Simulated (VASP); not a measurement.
# InCuO (Pmmn) in VASP: a series of runs, part 2 of 2

VASP 6.6.1. Earlier steps stand in the parts before.

**3. Single point, PBE**

The input, INCAR:

```
ALGO = Normal
EDIFF = 1E-6
ENCUT = 600
GGA = PE
GGA_COMPAT = False
ISIF = 2
ISMEAR = 0
LASPH = True
LCHARG = False
LREAL = False
LWAVE = False
NBANDS = 39
NELM = 120
PREC = Accurate
SIGMA = 0.1
```

The input, KPOINTS:

```
k-points
0
Gamma
  10 8 6
```

The input, POSCAR:

```
InCuO
1.0
    3.4271738453      0.0000000000      0.0000000000
    0.0000000000      4.1219531713      0.0000000000
    0.0000000000      0.0000000000      6.3568427945
In Cu O
2 2 2
Direct
    0.0000000000      0.5000000000      0.1712428766
    0.5000000000      0.0000000000      0.8287571234
    0.5000000000      0.5000000000      0.5096078555
    0.0000000000      0.0000000000      0.4903921445
    0.5000000000      0.5000000000      0.9554759645
    0.0000000000      0.0000000000      0.0445240355
```

Potentials or basis: VASP PAW PBE potentials, release 64 (In_d, Cu, O).

Command:

```
$ cat potpaw_PBE.64/In_d/POTCAR potpaw_PBE.64/Cu/POTCAR potpaw_PBE.64/O/POTCAR > POTCAR
$ mpirun -np 1 vasp_std > vasp.out
```

OUTCAR:

```text
EDIFF = 1E-6
   ENCUT = 600
   GGA = PE
   ISIF = 2
   ISMEAR = 0
   LASPH = True
   LREAL = False
   NELM = 120
   PREC = Accurate

 ion  position               nearest neighbor table
   1  0.000  0.500  0.171-   5 2.19   5 2.19   6 2.21   6 2.21   3 2.75   3 2.75   4 2.89   4 2.89
                             2 3.45   2 3.45   2 3.45   2 3.45
   2  0.500  0.000  0.829-   6 2.19   6 2.19   5 2.21   5 2.21   4 2.75   4 2.75   3 2.89   3 2.89
                             1 3.45   1 3.45   1 3.45   1 3.45
   3  0.500  0.500  0.510-   4 2.68   4 2.68   4 2.68   4 2.68   1 2.75   1 2.75   2 2.89   2 2.89

   4  0.000  0.000  0.490-   3 2.68   3 2.68   3 2.68   3 2.68   2 2.75   2 2.75   1 2.89   1 2.89

   5  0.500  0.500  0.955-   1 2.19   1 2.19   2 2.21   2 2.21
   6  0.000  0.000  0.045-   2 2.19   2 2.19   1 2.21   1 2.21

  LATTYP: Found a simple orthorhombic cell.
 ALAT       =     3.4271738453
 B/A-ratio  =     1.2027266072
 C/A-ratio  =     1.8548352320

  Lattice vectors:

 A1 = (   3.4271738453,   0.0000000000,   0.0000000000)
 A2 = (   0.0000000000,   4.1219531713,   0.0000000000)
[... 188 lines left out ...]

 val. band max:        6.8624804713   @ k =   0.3000   0.0000   0.1667
 cond. band min:       6.9004611828   @ k =   0.1000   0.3750   0.5000
 fundamental gap:      0.0379807115
 Fermi energy:         6.8642190725

 k-point     1 :       0.0000    0.0000    0.0000
  band No.  band energies     occupation
      1     -12.4647      2.00000
      2     -11.4741      2.00000
      3      -7.5763      2.00000
      4      -7.5571      2.00000
      5      -7.5282      2.00000
      6      -7.4991      2.00000
[... 997 lines left out ...]
     38      14.2577      0.00000
     39      15.8251      0.00000

 [... further k-points ...]

------------------------ aborting loop because EDIFF is reached ----------------------------------------

  FORCE on cell =-STRESS in cart. coord.  units (eV):
  Direction    XX          YY          ZZ          XY          YZ          ZX
  --------------------------------------------------------------------------------------
  -------------------------------------------------------------------------------------
  Total        0.2252467      0.2409594      0.1047131      0.0000000      0.0000000      0.0000000
  in kB        4.0187250      4.2990633      1.8682326      0.0000000      0.0000000      0.0000000
  external PRESSURE =       3.3953403 kB  Pullay stress =       0.0000000 kB

 VOLUME and BASIS-vectors are now :
 -----------------------------------------------------------------------------
  energy-cutoff  :      600.00
  volume of cell :       89.80
      direct lattice vectors                 reciprocal lattice vectors
     3.427173845  0.000000000  0.000000000     0.291785607  0.000000000  0.000000000
     0.000000000  4.121953171  0.000000000     0.000000000  0.242603435  0.000000000
     0.000000000  0.000000000  6.356842795     0.000000000  0.000000000  0.157310796

 POSITION                                       TOTAL-FORCE (eV/Angst)
 -----------------------------------------------------------------------------------
      0.00000      2.06098      1.08856         0.000000      0.000000      0.040960
      1.71359      0.00000      5.26828         0.000000      0.000000     -0.040960
      1.71359      2.06098      3.23950         0.000000      0.000000      0.010342
      0.00000      0.00000      3.11735         0.000000      0.000000     -0.010342
      1.71359      2.06098      6.07381         0.000000      0.000000     -0.023485
      0.00000      0.00000      0.28303         0.000000      0.000000      0.023485
 -----------------------------------------------------------------------------------
    total drift:                                0.000000      0.000000      0.000000

  FREE ENERGIE OF THE ION-ELECTRON SYSTEM (eV)
  ---------------------------------------------------
  free  energy   TOTEN  =       -26.5225739748 eV

  energy  without entropy=      -26.5184645307  energy(sigma->0) =      -26.52051925
```

OSZICAR:

```text
N       E                     dE             d eps       ncg     rms          rms(c)
DAV:   1     0.667428839411E+03    0.66743E+03   -0.29760E+04  9376   0.254E+03
DAV:   2     0.889796421780E+02   -0.57845E+03   -0.55130E+03  9388   0.559E+02
DAV:   3    -0.246040526658E+02   -0.11358E+03   -0.10854E+03 11651   0.244E+02
DAV:   4    -0.328832516019E+02   -0.82792E+01   -0.81695E+01 14299   0.692E+01
DAV:   5    -0.330230860401E+02   -0.13983E+00   -0.13973E+00 13436   0.965E+00    0.201E+01
DAV:   6    -0.311866971505E+02    0.18364E+01   -0.61284E+01 14679   0.118E+02    0.184E+01
DAV:   7    -0.265002295832E+02    0.46865E+01   -0.18473E+01 12417   0.686E+01    0.706E+00
DAV:   8    -0.265857752681E+02   -0.85546E-01   -0.34541E+00 14591   0.243E+01    0.347E+00
DAV:   9    -0.265330056795E+02    0.52770E-01   -0.75917E-01 13475   0.152E+01    0.220E+00
DAV:  10    -0.265272507162E+02    0.57550E-02   -0.13190E-01 14150   0.654E+00    0.188E+00
DAV:  11    -0.265244060802E+02    0.28446E-02   -0.30932E-02 14230   0.238E+00    0.161E+00
DAV:  12    -0.265228552513E+02    0.15508E-02   -0.56484E-03 14423   0.112E+00    0.627E-01
DAV:  13    -0.265226121051E+02    0.24315E-03   -0.12888E-03 13641   0.282E-01    0.108E-01
DAV:  14    -0.265225707176E+02    0.41387E-04   -0.51726E-04 13067   0.388E-01    0.389E-02
DAV:  15    -0.265225727325E+02   -0.20149E-05   -0.54474E-05 14201   0.634E-02    0.243E-02
DAV:  16    -0.265225743757E+02   -0.16431E-05   -0.66009E-06 11620   0.294E-02    0.430E-02
DAV:  17    -0.265225739748E+02    0.40087E-06   -0.58747E-07  6920   0.711E-03
   1 F= -.26522574E+02 E0= -.26520519E+02  d E =-.410944E-02
```

stdout:

```text
POSCAR found type information on POSCAR InCuO
 POSCAR found :  3 types and       6 ions
 scaLAPACK will be used
 LDA part: xc-table for (Slater+PW92), standard interpolation
 POSCAR, INCAR and KPOINTS ok, starting setup
 FFT: planning ... GRIDC
 FFT: planning ... GRID_SOFT
 FFT: planning ... GRID
 WAVECAR not read
 entering main loop
```

Run time: 13 min. Hardware: 1 thread of Oxide Virtual Turin-like, shared host; peak memory 0.52 GiB.

Results:

| Item | Value |
| --- | --- |
| Free energy | -26.5226 eV |
| Pressure | 0.3 GPa |
| Largest force | 0.041 eV/Å |
| Band gap on the k mesh | zero (bands 30 and 31 overlap by 0.50 eV) |

Forces on the atoms (eV/Å):
```
In   0.000  0.000  0.041
In   0.000  0.000 -0.041
Cu   0.000  0.000  0.010
Cu   0.000  0.000 -0.010
O    0.000  0.000 -0.023
O    0.000  0.000  0.023
```

Levels at points of the mesh, in eV from the Fermi level:
```csv
k point,band 26,band 27,band 28,band 29,band 30,band 31,band 32,band 33,band 34,band 35
"(0.00, 0.00, 0.00)",-2.37,-2.18,-2.13,-1.80,-0.32,1.77,2.09,4.03,5.51,5.90
"(0.50, 0.00, 0.00)",-2.77,-2.68,-2.68,-1.99,-1.99,1.73,1.73,5.43,5.43,5.98
"(0.00, 0.50, 0.00)",-2.64,-2.64,-2.64,-2.41,-2.41,1.63,1.63,5.08,5.08,7.77
"(0.50, 0.50, 0.00)",-2.41,-1.86,-1.86,-1.31,-1.31,0.31,0.31,3.54,3.54,4.22
"(0.00, 0.00, 0.50)",-2.31,-2.18,-2.14,-2.05,-1.80,1.71,3.13,4.52,4.91,5.07
"(0.50, 0.00, 0.50)",-2.67,-2.41,-2.41,-1.40,-1.40,1.03,1.03,5.10,5.10,5.84
"(0.00, 0.50, 0.50)",-2.66,-2.53,-2.53,-2.18,-2.18,0.76,0.76,6.82,6.82,7.31
"(0.50, 0.50, 0.50)",-2.27,-2.21,-2.21,-1.19,-1.19,0.99,0.99,2.25,2.25,4.34
```

Caveat: spin-orbit coupling is left out, which moves the levels of the heavy elements.

The gap in the log of VASP goes by the Fermi energy; the results here count the filled bands.